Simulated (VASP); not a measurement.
# AlGa3N2 (Cmmm) in VASP: single point with PBE

Aim: the single point of AlGa3N2 with PBE.

Everything below comes from runs of VASP 6.6.1. Logs are shortened: lines on timing, memory, paths and dates and some standing lists are left out, and cuts for length are marked.

## 1. The cell of the first run

It takes space group Cmmm (No. 65, orthorhombic). Conventional cell: a = 4.573 Å, b = 7.807 Å, c = 5.071 Å, α = 90.00°, β = 90.00°, γ = 90.00°. Al (site symmetry mmm) has 8 Ga at 2.54 to 2.63 Å and 4 N at 3.19 Å within 3.3 Å. Within 3.7 Å of Ga (site symmetry m2m) lie 3 Al at 2.60 to 2.63 Å and 9 Ga at 2.62 to 3.66 Å and 6 N at 2.62 to 3.47 Å. Within 2.6 Å of Ga (site symmetry mmm) lie 2 N at 1.93 Å and 2 Al at 2.54 Å. Within 2.7 Å of N (site symmetry m2m) lie 3 Ga at 1.93 to 2.62 Å and 2 N at 2.29 Å.

The cell was generated, and may not be a known phase.

## 2. Single point, PBE

Input file INCAR:

```
ALGO = Normal
EDIFF = 1E-6
ENCUT = 600
GGA = PE
GGA_COMPAT = F
ISIF = 2
ISMEAR = 0
LASPH = T
LCHARG = F
LREAL = F
LWAVE = F
NBANDS = 35
NELM = 120
PREC = Accurate
SIGMA = 0.15
```

Input file KPOINTS:

```
k-points
0
Gamma
  3 3 3
```

Input file POSCAR:

```
AlGa3N2
1.0
    2.2867276351     -3.9035448333      0.0000000000
    2.2867276351      3.9035448333      0.0000000000
    0.0000000000      0.0000000000      5.0709460580
Al Ga N
1 3 2
Direct
    0.0000000000      0.0000000000      0.5000000000
    0.3325004412      0.6674995588      0.5000000000
    0.6674995588      0.3325004412      0.5000000000
    0.0000000000      0.0000000000      0.0000000000
    0.7526823982      0.2473176018      0.0000000000
    0.2473176018      0.7526823982      0.0000000000
```

Potentials or basis: VASP PAW PBE potentials, release 64 (Al, Ga_d, N).

The run is started by

```sh
$ cat potpaw_PBE.64/Al/POTCAR potpaw_PBE.64/Ga_d/POTCAR potpaw_PBE.64/N/POTCAR > POTCAR
$ mpirun -np 1 vasp_std > vasp.out
```

OUTCAR:

```text
EDIFF = 1E-6
   ENCUT = 600
   GGA = PE
   ISIF = 2
   ISMEAR = 0
   LASPH = T
   LREAL = F
   NELM = 120
   PREC = Accurate

 ion  position               nearest neighbor table
   1  0.000  0.000  0.500-   4 2.54   4 2.54   2 2.60   3 2.60   3 2.63   2 2.63   3 2.63   2 2.63

   2  0.333  0.667  0.500-   1 2.60   3 2.62   3 2.62   3 2.62   1 2.63   1 2.63
   3  0.667  0.333  0.500-   1 2.60   2 2.62   2 2.62   2 2.62   1 2.63   1 2.63
   4  0.000  0.000  0.000-   5 1.93   6 1.93   1 2.54   1 2.54
   5  0.753  0.247  0.000-   4 1.93
   6  0.247  0.753  0.000-   4 1.93

  LATTYP: Found a base centered orthorhombic cell.
 ALAT       =     4.5734552702
 B/A-ratio  =     1.7070440630
 C/A-ratio  =     1.1087778842

  Lattice vectors:

 A1 = (   2.2867276351,  -3.9035448333,   0.0000000000)
 A2 = (   2.2867276351,   3.9035448333,   0.0000000000)
 A3 = (   0.0000000000,   0.0000000000,   5.0709460580)

Analysis of symmetry for initial positions (statically):
=====================================================================
 Subroutine PRICEL returns:
 Original cell was already a primitive cell.

 Routine SETGRP: Setting up the symmetry group for a
 base centered orthorhombic supercell.

 Subroutine GETGRP returns: Found  8 space group operations
 (whereof  8 operations were pure point group operations)
 out of a pool of  8 trial point group operations.

The static configuration has the point symmetry D_2h.

Analysis of symmetry for dynamics (positions and initial velocities):
=====================================================================
 Subroutine PRICEL returns:
 Original cell was already a primitive cell.

 Routine SETGRP: Setting up the symmetry group for a
 base centered orthorhombic supercell.

 Subroutine GETGRP returns: Found  8 space group operations
 (whereof  8 operations were pure point group operations)
 out of a pool of  8 trial point group operations.

The dynamic configuration has the point symmetry D_2h.

 Subroutine INISYM returns: Found  8 space group operations
 (whereof  8 operations are pure point group operations),
 and found     1 'primitive' translations

----------------------------------------------------------------------------------------

                                     Primitive cell

  volume of cell :      90.5300

  direct lattice vectors                    reciprocal lattice vectors
     2.286727635 -3.903544833  0.000000000     0.218653062 -0.128088704  0.000000000
     2.286727635  3.903544833  0.000000000     0.218653062  0.128088704  0.000000000
     0.000000000  0.000000000  5.070946058     0.000000000  0.000000000  0.197201861

  length of vectors
     4.524023159  4.524023159  5.070946058     0.253408520  0.253408520  0.197201861

  position of ions in fractional coordinates (direct lattice)
     0.000000000  0.000000000  0.500000000
     0.332500441  0.667499559  0.500000000
     0.667499559  0.332500441  0.500000000
     0.000000000  0.000000000  0.000000000
     0.752682398  0.247317602  0.000000000
     0.247317602  0.752682398  0.000000000

  ion indices of the primitive-cell ions
   primitive index   ion index
                 1           1
                 2           2
                 3           3
                 4           4
                 5           5
                 6           6

----------------------------------------------------------------------------------------

 KPOINTS: k-points

Automatic generation of k-mesh.
 Grid dimensions read from file:
 generate k-points for:    3    3    3

 Generating k-lattice:

  Cartesian coordinates                     Fractional coordinates (reciprocal lattice)
     0.072884354 -0.042696235  0.000000000     0.333333333  0.000000000  0.000000000
     0.072884354  0.042696235  0.000000000     0.000000000  0.333333333  0.000000000
     0.000000000  0.000000000  0.065733954     0.000000000  0.000000000  0.333333333

  Length of vectors
     0.084469507  0.084469507  0.065733954

  Shift w.r.t. Gamma in fractional coordinates (k-lattice)
     0.000000000  0.000000000  0.000000000

 Subroutine IBZKPT returns following result:
 ===========================================

 Found      8 irreducible k-points:

 Following reciprocal coordinates:
            Coordinates               Weight
  0.000000  0.000000  0.000000      1.000000
  0.333333 -0.000000  0.000000      4.000000
  0.333333  0.333333  0.000000      2.000000
 -0.333333  0.333333  0.000000      2.000000
  0.000000  0.000000  0.333333      2.000000
  0.333333 -0.000000  0.333333      8.000000
  0.333333  0.333333  0.333333      4.000000
 -0.333333  0.333333  0.333333      4.000000
   k-points           NKPTS =      8   k-points in BZ     NKDIM =      8   number of bands    NBANDS=     35
   number of dos      NEDOS =    301   number of ions     NIONS =      6
   total plane-waves  NPLWV =  54432
   dimension x,y,z NGX =    36 NGY =   36 NGZ =   42
   dimension x,y,z NGXF=    72 NGYF=   72 NGZF=   84
   ions per type =               1   3   2
   NGX,Y,Z   is equivalent  to a cutoff of  13.23, 13.23, 13.77 a.u.
   NGXF,Y,Z  is equivalent  to a cutoff of  26.46, 26.46, 27.54 a.u.
 SYSTEM =  unknown system
   PREC   = accura    normal or accurate (medium, high low for compatibility)
   ISTART =      0    job   : 0-new  1-cont  2-samecut
   ICHARG =      2    charge: 1-file 2-atom 10-const
   ISPIN  =      1    spin polarized calculation?
   LNONCOLLINEAR =      F non collinear calculations
   LSORBIT =      F    spin-orbit coupling
   LASPH  =      T    aspherical Exc in radial PAW
   ENCUT  =  600.0 eV  44.10 Ry    6.64 a.u.   9.04  9.04 10.13*2*pi/ulx,y,z
   NELM   =    120;   NELMIN=  2; NELMDL= -5     # of ELM steps
   EDIFF  = 0.1E-05   stopping-criterion for ELM
   LREAL  =      F    real-space projection
[... 7 lines left out ...]
   TEBEG  =    0.0;   TEEND  =   0.0 temperature during run
   PSTRESS=    0.0 pullay stress
   NELECT =      52.0000    total number of electrons
   NUPDOWN=      -1.0000    fix difference up-down
   EMIN   =  10.00;   EMAX   =-10.00  energy-range for DOS
   EFERMI =   0.00;   METHOD = LEGACY
   ISMEAR =     0;   SIGMA  =   0.15  broadening in eV -4-tet -1-fermi 0-gaus
   EFERMI_NEDOS =   21; number of points for ismear=-14 and -15
   IALGO  =     38    algorithm
   IMIX   =      4    mixing-type and parameters
     AMIX     =   0.40;   BMIX     =  1.00
     AMIX_MAG =   1.60;   BMIX_MAG =  1.00
  volume/ion in A,a.u.               =      15.09       101.82
  Fermi-wavevector in a.u.,A,eV,Ry     =   1.360855  2.571642 25.196975  1.851925
  Thomas-Fermi vector in A             =   2.487481
   LORBIT       =      0    0 simple, 1 ext, 2 COOP (PROOUT), +10 PAW based schemes
   GGA     = PE    functional components
   LHFCALC =     F    Hartree Fock is set to
   AEXX    =    0.0000 exact exchange contribution
   IVDW    =     0    specifies the selected vdW correction
   LEPSILON=     F    determine dielectric tensor
   LRPA    =     F    only Hartree local field effects (RPA)
 non-spin polarized calculation
 Gauss-broadening in eV      SIGMA  =   0.15
  energy-cutoff  :      600.00
  volume of cell :       90.53
 maximum number of plane-waves:      3037
   NGX = 19   NGY = 19   NGZ = 21

 number of electron      51.9999995 magnetization

 Free energy of the ion-electron system (eV)
  ---------------------------------------------------
  ext. energy  EPLUGINS =         0.00000000
  ---------------------------------------------------
  free energy    TOTEN  =       -23.40096309 eV

  energy without entropy =      -23.36663361  energy(sigma->0) =      -23.38379835

 E-fermi :   5.1565     XC(G=0): -10.7750

 val. band max:        5.1108992587   @ k =   0.0000   0.0000   0.3333
 cond. band min:       5.1723575915   @ k =   0.3333  -0.0000   0.3333
 fundamental gap:      0.0614583328
 Fermi energy:         5.1564985335

 k-point     1 :       0.0000    0.0000    0.0000
  band No.  band energies     occupation
      1     -10.9546      2.00000
      2      -9.9586      2.00000
      3      -9.9023      2.00000
      4      -9.7653      2.00000
      5      -9.7197      2.00000
      6      -9.6520      2.00000
[... 27 lines left out ...]
     34       9.8211      0.00000
     35      11.8728      0.00000

 k-point     2 :       0.3333   -0.0000    0.0000
  band No.  band energies     occupation
      1     -10.6840      2.00000
      2      -9.9543      2.00000
      3      -9.9045      2.00000
      4      -9.7644      2.00000
      5      -9.7279      2.00000
      6      -9.6701      2.00000
[... 27 lines left out ...]
     34      11.4706      0.00000
     35      12.5361      0.00000

 k-point     3 :       0.3333    0.3333    0.0000
  band No.  band energies     occupation
      1     -10.4407      2.00000
      2      -9.9571      2.00000
      3      -9.9054      2.00000
      4      -9.7940      2.00000
      5      -9.7413      2.00000
      6      -9.7285      2.00000
[... 27 lines left out ...]
     34      10.9123      0.00000
     35      15.0175      0.00000

 k-point     4 :      -0.3333    0.3333    0.0000
  band No.  band energies     occupation
      1     -10.5545      2.00000
      2      -9.9607      2.00000
      3      -9.9051      2.00000
      4      -9.7461      2.00000
      5      -9.7273      2.00000
      6      -9.7018      2.00000
[... 27 lines left out ...]
     34      11.2124      0.00000
     35      11.2966      0.00000

 k-point     5 :       0.0000    0.0000    0.3333
  band No.  band energies     occupation
      1     -10.9255      2.00000
      2      -9.9476      2.00000
      3      -9.9043      2.00000
      4      -9.7683      2.00000
      5      -9.7224      2.00000
      6      -9.6558      2.00000
[... 27 lines left out ...]
     34      10.9193      0.00000
     35      12.8774      0.00000

 k-point     6 :       0.3333   -0.0000    0.3333
  band No.  band energies     occupation
      1     -10.6693      2.00000
      2      -9.9454      2.00000
      3      -9.9060      2.00000
      4      -9.7643      2.00000
      5      -9.7273      2.00000
      6      -9.6661      2.00000
[... 27 lines left out ...]
     34      11.2603      0.00000
     35      12.4272      0.00000

 k-point     7 :       0.3333    0.3333    0.3333
  band No.  band energies     occupation
      1     -10.4342      2.00000
      2      -9.9463      2.00000
      3      -9.9053      2.00000
      4      -9.7832      2.00000
      5      -9.7449      2.00000
      6      -9.7265      2.00000
[... 27 lines left out ...]
     34      11.4209      0.00000
     35      14.1646      0.00000

 k-point     8 :      -0.3333    0.3333    0.3333
  band No.  band energies     occupation
      1     -10.5380      2.00000
      2      -9.9506      2.00000
      3      -9.9046      2.00000
      4      -9.7470      2.00000
      5      -9.7313      2.00000
      6      -9.6877      2.00000
[... 27 lines left out ...]
     34      10.9636      0.00000
     35      12.8944      0.00000

------------------------ aborting loop because EDIFF is reached ----------------------------------------

  FORCE on cell =-STRESS in cart. coord.  units (eV):
  Direction    XX          YY          ZZ          XY          YZ          ZX
  --------------------------------------------------------------------------------------
  -------------------------------------------------------------------------------------
  Total       -0.0389335      0.3465356      0.1422826      0.0000000      0.0000000      0.0000000
  in kB       -0.6890361      6.1328996      2.5180808      0.0000000      0.0000000      0.0000000
  external PRESSURE =       2.6539814 kB  Pullay stress =       0.0000000 kB

 VOLUME and BASIS-vectors are now :
 -----------------------------------------------------------------------------
  energy-cutoff  :      600.00
  volume of cell :       90.53
      direct lattice vectors                 reciprocal lattice vectors
     2.286727635 -3.903544833  0.000000000     0.218653062 -0.128088704  0.000000000
     2.286727635  3.903544833  0.000000000     0.218653062  0.128088704  0.000000000
     0.000000000  0.000000000  5.070946058     0.000000000  0.000000000  0.197201861

 POSITION                                       TOTAL-FORCE (eV/Angst)
 -----------------------------------------------------------------------------------
      0.00000      0.00000      2.53547         0.000000      0.000000      0.000000
      2.28673      1.30768      2.53547         0.000000      0.046581      0.000000
      2.28673     -1.30768      2.53547         0.000000     -0.046581      0.000000
      0.00000      0.00000      0.00000         0.000000      0.000000      0.000000
      2.28673     -1.97271      0.00000         0.000000      0.064882      0.000000
      2.28673      1.97271      0.00000         0.000000     -0.064882      0.000000
 -----------------------------------------------------------------------------------
    total drift:                                0.000000      0.000000     -0.000000

  FREE ENERGIE OF THE ION-ELECTRON SYSTEM (eV)
  ---------------------------------------------------
  free  energy   TOTEN  =       -23.4009630906 eV

  energy  without entropy=      -23.3666336056  energy(sigma->0) =      -23.38379835
```

Run time: 47 s. Hardware: 1 thread of Intel Xeon (Emerald Rapids), shared host; peak memory 0.23 GiB.

What came out:

```
Free energy            : -23.4010 eV
Pressure               : 0.3 GPa
Largest force          : 0.065 eV/Å
Band gap on the k mesh : zero (bands 26 and 27 overlap by 1.29 eV)
```

Forces in eV/Å, atoms in the order of the input:
```
Al   0.000  0.000  0.000
Ga   0.000  0.047  0.000
Ga   0.000 -0.047  0.000
Ga   0.000  0.000  0.000
N    0.000  0.065  0.000
N    0.000 -0.065  0.000
```

Stress tensor (GPa, compression positive):
```
-0.07  0.00  0.00
 0.00  0.61  0.00
 0.00  0.00  0.25
```

Caveat: the k points lie up to 0.53 Å⁻¹ apart, too coarse for converged energies and pressures of a metal.

The gap in the log of VASP goes by the Fermi energy; the results here count the filled bands.